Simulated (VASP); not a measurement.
Runs of VASP 6.6.1 on AlAs. The structure is that of space group F-43m (No. 216), or close to it. The cells are those of the table. 

| task | level | potentials or basis | spin | cell | k mesh | cutoff (eV) | smearing | grid for exact exchange (PRECFOCK) | share of exact exchange | gap on the mesh (eV) | pressure (GPa) | moment (μB) |
| --- | --- | --- | --- | --- | --- | --- | --- | --- | --- | --- | --- | --- |
| single point | r2SCAN0 | VASP PAW PBE potentials, release 64 (As, Al) | non-collinear, zero start, SOC | a = 4.312 Å, angles 60.0°, 2 atoms | 4 × 4 × 4 | 440 | fermi-dirac 0.05 eV | Normal | 0.25 | - | -11.6 | 0.00 |
| relaxation of cell and atoms | PBEsol | VASP PAW PBE potentials, release 64 (As, Al) | off | relaxed to 10 GPa from a = 4.003 Å, angles 60.0°, 2 atoms | 8 × 8 × 8 | 500 | fermi-dirac 0.05 eV | - | - | 1.13 | 10.0 | - |
| relaxation of cell and atoms | PBEsol | VASP PAW PBE potentials, release 64 (As, Al) | off | relaxed to 5 GPa from a = 4.003 Å, angles 60.0°, 2 atoms | 8 × 8 × 8 | 500 | fermi-dirac 0.05 eV | - | - | 1.23 | 5.0 | - |
| single point | r2SCAN | VASP PAW PBE potentials, release 64 (As_d, Al) | collinear | a = 4.003 Å, angles 60.0°, 2 atoms | 8 × 8 × 8 | 560 | gaussian 0.1 eV | - | - | 1.80 | 0.6 | 0.00 |
| single point | BLYP | VASP PAW PBE potentials, release 64 (As_d, Al) | off | a = 4.098 Å, angles 60.0°, 2 atoms | 8 × 8 × 8 | 510 | fermi-dirac 0.05 eV | - | - | 1.53 | 0.2 | - |
| relaxation of cell and atoms | PBEsol | VASP PAW PBE potentials, release 64 (As, Al) | off | relaxed from a = 4.003 Å, angles 60.0°, 2 atoms | 8 × 8 × 8 | 500 | fermi-dirac 0.05 eV | - | - | (a) | 0.0 | - |
| single point | PBEsol | VASP PAW PBE potentials, release 64 (As, Al) | off | a = 4.012 Å, angles 60.0°, 2 atoms | 8 × 8 × 8 | 500 | fermi-dirac 0.05 eV | - | - | (b) | 0.3 | - |
| relaxation of cell and atoms | PBEsol | VASP PAW PBE potentials, release 64 (As, Al) | off | relaxed to 30 GPa from a = 4.003 Å, angles 60.0°, 2 atoms | 8 × 8 × 8 | 500 | fermi-dirac 0.05 eV | - | - | 0.81 | 30.0 | - |

Estimate the missing entries.

(a) 1.34; (b) 1.33.

Caveats: some runs use coarse meshes; the PAW data sets were made with another functional, which shifts forces and pressure a little; the cell is relaxed towards a set pressure, so the run minimises the enthalpy, not the energy (at least some runs).

A k mesh can miss the band edges, and rows without SOC leave out spin-orbit coupling on As.

The runs don't all hold the same shells in valence.

Wall times with 2 atoms in the input: BLYP single point, 20 s; PBEsol single point, 35 s; PBEsol cell relaxation (4 runs), 65 s to 1.9 min each; r2SCAN single point, 4.8 min; r2SCAN0 single point with spin-orbit coupling, 20 min. They ran on one MPI rank of various AMD EPYC and Intel Xeon processors. Launch command of the longest: `mpirun -np 1 vasp_ncl > vasp.out`. This isn't a like-for-like benchmark. The hosts were shared with other jobs, which can slow a run.
